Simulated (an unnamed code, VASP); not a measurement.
# One calculation of Cs, two programs

File POSCAR:

```
Cs
1.0
    3.0190110000     -4.3381320000      0.0000000000
    3.0190110000      4.3381320000      0.0000000000
   -2.5749360000      0.0000000000      4.4138870000
Cs
1
Direct
    0.0000000000      0.0000000000      0.5000000000
```

INCAR.step1

```
SYSTEM = Cs
PREC = Accurate ; ENCUT = 600
ISMEAR = -1 ; SIGMA = 0.05
LREAL = .FALSE. ; LASPH = .TRUE.
NELM = 60 ; GGA = PE
ALGO = Normal ; EDIFF = 1E-4
LWAVE = .TRUE. ; LCHARG = .FALSE.
```

File INCAR.step2:

```
SYSTEM = Cs
PREC = Accurate ; ENCUT = 600
EDIFF = 1E-6 ; ISMEAR = -1
SIGMA = 0.05 ; LREAL = .FALSE.
LASPH = .TRUE. ; NELM = 60
ALGO = Normal ; ISIF = 3
LWAVE = .FALSE. ; LCHARG = .FALSE.
METAGGA = R2SCAN ; LMIXTAU = .TRUE.
IBRION = 2 ; NSW = 60
EDIFFG = -0.01 ; ISTART = 1
```

The input KPOINTS:

```
regular mesh
0
G
  6 6 6
  0 0 0
```

The input input.yaml:

```yaml
crystal:
  lattice:
    - [3.019011, -4.338132, 0.0]
    - [3.019011, 4.338132, 0.0]
    - [-2.574936, 0.0, 4.413887]
  atoms:
    - { symbol: Cs, position: [0.0, 0.0, 0.5] }
hamiltonian:
  xc: r2scan
  pseudopotentials: { kind: paw }
kpoints:
  mp_grid: { grid: [6, 6, 6] }
scf:
  occupations: { method: fermi_dirac, width: 0.05 }
output:
  forces: true
  stress: true
  eigenvalues: true
relax:
  f_tol: 0.01
  max_steps: 40
  cell: { stress_tol: 0.05 }
```

Alike in both runs: task relaxation of cell and atoms; functional r2SCAN; k mesh 6 × 6 × 6; occupations fermi-dirac, width 0.05 eV; no spin polarisation.

|  | VASP | unnamed code |
| --- | --- | --- |
| version | VASP 6.6.1 | unnamed code |
| potentials or method | VASP PAW PBE potentials, release 64 (Cs_sv) | unnamed-code PAW |
| plane-wave cutoff (eV) | 600 | 500 |
| valence electrons in the cell | 9 | 9 |

```csv
,VASP,unnamed code,unnamed code less VASP
"gap on the k mesh at the Fermi level, each at its own relaxed structure (eV)",none,none,-
relaxed volume (Å³/atom),123.66,125.31,+1.649
relaxed length of the cell vector where the two differ most in proportion (Å),5.420,5.440,+0.0197
```

VASP's potentials were made for PBE, not for r2SCAN. A gap of «none» marks a metal or a gap that the smearing closes.

Neither program's run includes spin-orbit coupling. Noted on the unnamed code's run: the plane-wave basis is chosen anew once the cell has moved, so the energies of steps on either side of that aren't comparable.

Run times:

|  | VASP | unnamed code |
| --- | --- | --- |
| wall time | not given | 22 s |
| run on | 1 core | 2 threads |
| processor | AMD EPYC 7R13 (Zen 3) | Intel Xeon 6975P-C (Granite Rapids) |
| launch command | `mpirun -np 1 vasp_std > vasp.out` | `dft run input.yaml --threads 2 --pin off --max-ram 5632MiB --backend cpu --events-out ev --progress --plain --runs-dir out` |

Each run was timed once on a shared host, so it is rough. The unnamed code's time covers its whole relaxation, of 7 steps. The unnamed code was a development build. These times show the scale of the cost.
